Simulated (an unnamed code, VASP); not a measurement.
# One calculation of Ta3H, two programs

```xyz
8
Lattice="4.6002 0.0000 0.0000 -2.3001 3.9839 0.0000 0.0000 0.0000 22.4018" Properties=species:S:1:pos:R:3 pbc="T T T"
Ta    2.3001    1.3280    4.0000
Ta    0.0000    2.6559    4.9390
Ta    0.0000    0.0000    5.8780
Ta    2.3001    1.3280    6.7582
Ta    0.0000    2.6559    7.5839
Ta    0.0000    0.0000    8.4018
H    -0.3250    2.6559   11.4018
H     0.3250    2.6559   11.4018
```

Alike in both runs: task single point; functional LDA; k mesh 6 × 6 × 1; occupations gaussian, width 0.1 eV; no spin polarisation.

|  | VASP | unnamed code |
| --- | --- | --- |
| version | VASP 6.6.1 | unnamed code |
| potentials or method | VASP PAW LDA potentials, release 64 (Ta_pv, H) | scalar-relativistic, plane waves, PAW |
| plane-wave cutoff (eV) | 520 | 420 |
| valence electrons in the cell | 68 | 80 |

The unnamed code gave:

| Item | Value |
| --- | --- |
| gap on the k mesh at the Fermi level (eV) | none |
| rms of the force components (eV/Å) | 1.711 |

What did VASP give for the same quantities?

gap on the k mesh at the Fermi level (eV): none; rms of the force components (eV/Å): 1.725.

The unnamed code warns that its potentials were made for another functional, while VASP's fit it. LDA's correlation is that of Perdew and Zunger in VASP and of Perdew and Wang (1992) in the unnamed code. Atom by atom the forces differ by 0.030 eV/Å (rms over components). A gap of «none» marks a metal or a gap that the smearing closes. VASP's potentials hold 68 valence electrons a cell and the unnamed code's 80, so a difference there can come from the potentials and not from the codes. The unnamed code's warnings: vacuum below fermi.

Spin-orbit coupling is off throughout.

How long it took:

|  | VASP | unnamed code |
| --- | --- | --- |
| wall time | not given | 36 s |
| run on | 1 core | 1 thread |
| processor | Intel Xeon 6975P-C (Granite Rapids) | Arm Neoverse V2 |
| launch command | `mpirun -np 1 vasp_std > vasp.out` | `dft run input.yaml --threads 1 --pin off --max-ram 3072MiB --backend cpu --events-out ev --progress --plain --runs-dir out` |

Each run was timed once on a shared host, so it is rough. A run may also have computed things that aren't shown. The unnamed code was a development build.
